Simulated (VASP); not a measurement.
# TiHSe2 in VASP: further runs, part 2 of 2

VASP 6.6.1. The steps go on from the part before.

**5. Single point, PBE+D3(BJ), collinear spin**

INCAR

```
SYSTEM = TiHSe2
PREC = Accurate
ENCUT = 400
EDIFF = 1E-6
ISMEAR = 0
SIGMA = 0.1
LREAL = .FALSE.
LASPH = .TRUE.
NELM = 200
ALGO = Normal
ISIF = 2
LWAVE = .FALSE.
LCHARG = .TRUE.
ISPIN = 2
MAGMOM = 0 0 0 1
LORBIT = 11
LMAXMIX = 4
LDIPOL = .TRUE.
IDIPOL = 3
DIPOL = 0.5 0.5 0.322
GGA = PE
IVDW = 12
LELF = .TRUE.
LVHAR = .TRUE.
LVACPOTAV = .TRUE.
NBANDS = 24
GGA_COMPAT = .FALSE.
NELMDL = -8
```

KPOINTS

```
Automatic mesh
0
G
  9 9 1
  0 0 0
```

POSCAR

```
TiHSe2
1.0
    3.4841060086      0.0000000000      0.0000000000
   -1.7420530043      3.0173243129      0.0000000000
    0.0000000000      0.0000000000     20.1284963018
Ti Se H
1 2 1
Direct
    0.0000000000      0.0000000000      0.2764363551
    0.3333333333      0.6666666667      0.3541494702
    0.6666666667      0.3333333333      0.1987232399
    1.0000000000      0.0000000000      0.4569887469
```

Potentials or basis: VASP PAW PBE potentials, release 64 (Ti_sv, Se, H).

Command:

```console
$ cat potpaw_PBE.64/Ti_sv/POTCAR potpaw_PBE.64/Se/POTCAR potpaw_PBE.64/H/POTCAR > POTCAR
$ mpirun -np 1 vasp_std > vasp.out
```

OUTCAR:

```text
SYSTEM = TiHSe2
   PREC = Accurate
   ENCUT = 400
   EDIFF = 1E-6
   ISMEAR = 0
   LREAL = .FALSE.
   LASPH = .TRUE.
   NELM = 200
   ISIF = 2
   ISPIN = 2
   LORBIT = 11
   GGA = PE
   IVDW = 12
   NELMDL = -8
 IVDW          = 12

 ion  position               nearest neighbor table
   1  0.000  0.000  0.276-   2 2.55   2 2.55   2 2.55   3 2.55   3 2.55   3 2.55
   2  0.333  0.667  0.354-   1 2.55   1 2.55   1 2.55
   3  0.667  0.333  0.199-   1 2.55   1 2.55   1 2.55
   4  0.000  0.000  0.457-

  LATTYP: Found a hexagonal cell.
 ALAT       =     3.4841060086
 C/A-ratio  =     5.7772341749

  Lattice vectors:

 A1 = (   3.4841060086,   0.0000000000,   0.0000000000)
 A2 = (  -1.7420530043,   3.0173243129,   0.0000000000)
 A3 = (   0.0000000000,   0.0000000000,  20.1284963018)

Analysis of symmetry for initial positions (statically):
=====================================================================
 Subroutine PRICEL returns:
 Original cell was already a primitive cell.

 Routine SETGRP: Setting up the symmetry group for a
 hexagonal supercell.

 Subroutine GETGRP returns: Found  6 space group operations
 (whereof  6 operations were pure point group operations)
 out of a pool of 24 trial point group operations.

The static configuration has the point symmetry C_3v.

Analysis of symmetry for dynamics (positions and initial velocities):
=====================================================================
 Subroutine PRICEL returns:
 Original cell was already a primitive cell.

 Routine SETGRP: Setting up the symmetry group for a
 hexagonal supercell.

 Subroutine GETGRP returns: Found  6 space group operations
 (whereof  6 operations were pure point group operations)
 out of a pool of 24 trial point group operations.

The dynamic configuration has the point symmetry C_3v.

[... 153 lines left out ...]

  energy without entropy =      -19.28795602  energy(sigma->0) =      -19.29100966

 E-fermi :  -2.2574     XC(G=0):  -3.8882

 val. band max:       -2.2684990522   @ k =   0.4444   0.0000   0.0000
 cond. band min:      -2.2211990051   @ k =   0.4444   0.0000   0.0000
 fundamental gap:      0.0473000471
 Fermi energy:        -2.2573677183

 spin component 1

 k-point     1 :       0.0000    0.0000    0.0000
  band No.  band energies     occupation
      1     -59.7674      1.00000
      2     -36.0097      1.00000
      3     -35.9832      1.00000
      4     -35.9832      1.00000
      5     -15.9572      1.00000
      6     -15.0511      1.00000
[... 313 lines left out ...]
     23       6.6833      0.00000
     24       7.1492      0.00000
 Fermi energy:        -2.2573677183

 spin component 2

 k-point     1 :       0.0000    0.0000    0.0000
  band No.  band energies     occupation
      1     -59.6916      1.00000
      2     -35.9202      1.00000
      3     -35.9136      1.00000
      4     -35.9136      1.00000
      5     -15.9386      1.00000
      6     -15.0373      1.00000
[... 313 lines left out ...]
     23       7.2732      0.00000
     24       7.5786      0.00000

------------------------ aborting loop because EDIFF is reached ----------------------------------------

 Edisp (eV)   -1.01299

 E8    (eV) :    -0.4521

  FORCE on cell =-STRESS in cart. coord.  units (eV):
  Direction    XX          YY          ZZ          XY          YZ          ZX
  --------------------------------------------------------------------------------------
  -------------------------------------------------------------------------------------
  Total      -0.07851    -0.07851    -0.11350     0.00000    -0.00000     0.00000
  in kB      -0.59441    -0.59441    -0.85941     0.00000    -0.00000     0.00000
  external pressure =       -0.68 kB  Pullay stress =        0.00 kB

 VOLUME and BASIS-vectors are now :
 -----------------------------------------------------------------------------
  energy-cutoff  :      400.00
  volume of cell :      211.60
      direct lattice vectors                 reciprocal lattice vectors
     3.484106009  0.000000000  0.000000000     0.287017673  0.165709731  0.000000000
    -1.742053004  3.017324313  0.000000000     0.000000000  0.331419462  0.000000000
     0.000000000  0.000000000 20.128496302     0.000000000  0.000000000  0.049680810

 POSITION                                       TOTAL-FORCE (eV/Angst)
 -----------------------------------------------------------------------------------
      0.00000      0.00000      5.56425        -0.000000      0.000000     -0.050717
     -0.00000      2.01155      7.12850        -0.000000      0.000000      0.059370
      1.74205      1.00577      4.00000         0.000000      0.000000      0.006138
      0.00000      0.00000      9.19850        -0.000000      0.000000     -0.014790
 -----------------------------------------------------------------------------------
    total drift:                               -0.000000     -0.000000      0.000026

  FREE ENERGIE OF THE ION-ELECTRON SYSTEM (eV)
  ---------------------------------------------------
  free  energy   TOTEN  =       -20.3070577927 eV

  energy  without entropy=      -20.3009505262  energy(sigma->0) =      -20.30400416

 vacuum level on the upper side and lower side of the slab         3.355         3.096

 total charge

# of ion       s       p       d       tot
------------------------------------------
    1        2.180   6.166   1.837  10.183
    2        1.476   2.350   0.037   3.863
    3        1.473   2.362   0.034   3.869
    4        0.382   0.001   0.000   0.383
--------------------------------------------------
tot          5.512  10.878   1.907  18.298

 magnetization (x)

# of ion       s       p       d       tot
------------------------------------------
    1        0.002   0.003   0.075   0.080
    2        0.009   0.003   0.004   0.015
    3        0.000   0.004   0.001   0.005
    4        0.363   0.000   0.000   0.363
--------------------------------------------------
tot          0.373   0.010   0.079   0.463
```

OSZICAR:

```text
N       E                     dE             d eps       ncg     rms          rms(c)
DAV:   1     0.154160317830E+03    0.15416E+03   -0.10140E+04  1344   0.698E+02
DAV:   2    -0.176448687735E-01   -0.15418E+03   -0.14853E+03  1360   0.201E+02
DAV:   3    -0.210875950390E+02   -0.21070E+02   -0.20838E+02  1880   0.635E+01
[... 22 lines left out ...]
DAV:  26    -0.192940381755E+02   -0.27402E-04   -0.10340E-06  1160   0.295E-03    0.921E-04
DAV:  27    -0.192940468210E+02   -0.86454E-05   -0.24121E-07  1136   0.153E-03    0.621E-04
DAV:  28    -0.192940581204E+02   -0.11299E-04   -0.50105E-07  1056   0.164E-03    0.471E-04
DAV:  29    -0.192940624238E+02   -0.43034E-05   -0.23671E-07  1024   0.131E-03    0.225E-04
DAV:  30    -0.192940632910E+02   -0.86729E-06   -0.29225E-08  1032   0.561E-04
   1 F= -.20307058E+02 E0= -.20304004E+02  d E =-.610727E-02  mag=     1.0254
```

It took 4.8 min on 1 thread of Intel Xeon 8259CL, shared host; peak memory 0.37 GiB.

What came out:

* Free energy: -20.3071 eV
* Largest force: 0.059 eV/Å
* Band gap on the k mesh: zero (filled and empty bands overlap)
* Net moment: 1.03 μB per cell
* Site moments: Ti +0.08; Se +0.01; H +0.36 μB
* Valence electrons inside the program's atomic spheres: Ti 10.18; Se 3.86, 3.87; H 0.38
* Dispersion energy per atom: -0.253 eV

Forces in eV/Å, atoms in the order of the input:
```
Ti   0.000  0.000 -0.051
Se   0.000  0.000  0.059
Se   0.000  0.000  0.006
H    0.000  0.000 -0.015
```

**6. Single point, PBE+D3(BJ), collinear spin**

INCAR: that of step 5 with these lines changed.

```diff
@@ -12,3 +12,3 @@
 LWAVE = .FALSE.
-LCHARG = .TRUE.
+LCHARG = .FALSE.
 ISPIN = 2
@@ -19,8 +19,5 @@
 IDIPOL = 3
-DIPOL = 0.5 0.5 0.322
+DIPOL = 0.5 0.5 0.336
 GGA = PE
 IVDW = 12
-LELF = .TRUE.
-LVHAR = .TRUE.
-LVACPOTAV = .TRUE.
 NBANDS = 24
```

KPOINTS

```
regular mesh
0
G
  9 9 1
  0 0 0
```

POSCAR: that of step 5 with these lines changed.

```diff
@@ -11,2 +11,2 @@
     0.6666666667      0.3333333333      0.1987232399
-    1.0000000000      0.0000000000      0.4569887469
+    1.0000000000      0.0000000000      0.5166057189
```

Potentials or basis: VASP PAW PBE potentials, release 64 (Ti_sv, Se, H).

Command:

```console
$ cat potpaw_PBE.64/Ti_sv/POTCAR potpaw_PBE.64/Se/POTCAR potpaw_PBE.64/H/POTCAR > POTCAR
$ mpirun -np 1 vasp_std > vasp.out
```

Run time: 4.9 min. Hardware: 1 thread of Intel Xeon 8259CL, shared host; peak memory 0.37 GiB.

The run converged. Its results:

| Property | Result |
| --- | --- |
| Free energy | -20.2627 eV |
| Largest force | 0.036 eV/Å |
| Band gap on the k mesh | zero (filled and empty bands overlap) |
| Net moment | 1.00 μB per cell |
| Site moments | Ti +0.01; Se +0.00; H +0.38 μB |
| Valence electrons inside the program's atomic spheres | Ti 10.18; Se 3.87; H 0.38 |
| Dispersion energy per atom | -0.242 eV |

Forces on the atoms (eV/Å):
```
Ti   0.000  0.000  0.008
Se   0.000  0.000  0.028
Se   0.000  0.000  0.001
H    0.000  0.000 -0.036
```

Levels at points of the mesh, in eV from the Fermi level:
Spin up:
```csv
k point,band 9,band 10,band 11,band 12,band 13,band 14,band 15,band 16,band 17,band 18
"(0.00, 0.00, 0.00)",-2.03,-2.03,-1.36,0.58,0.58,0.68,0.68,0.87,3.65,3.65
```
Spin down:
```tsv
k point	band 8	band 9	band 10	band 11	band 12	band 13	band 14	band 15	band 16	band 17
(0.00, 0.00, 0.00)	-2.02	-2.02	-1.50	0.58	0.58	0.68	0.68	0.82	3.06	3.66
```

**7. The runs side by side**

```csv
cell,gap on the mesh (eV),moment (μB),largest force (eV/Å)
"as given, atomic positions A",none,0.99,0.07
"as given, atomic positions B",none,0.00,1.10
"as given, atomic positions C",none,0.67,0.65
"as given, atomic positions D",none,1.03,0.06
"as given, atomic positions E",none,1.00,0.04
```

Alike in all rows: task single point; level PBE+D3(BJ); potentials or basis VASP PAW PBE potentials, release 64 (Ti_sv, Se, H); spin collinear; k mesh 9 × 9 × 1; cutoff (eV) 400; smearing gaussian 0.1 eV.

Total energies depend on the potentials used, so only differences within one code and one set of settings carry meaning.
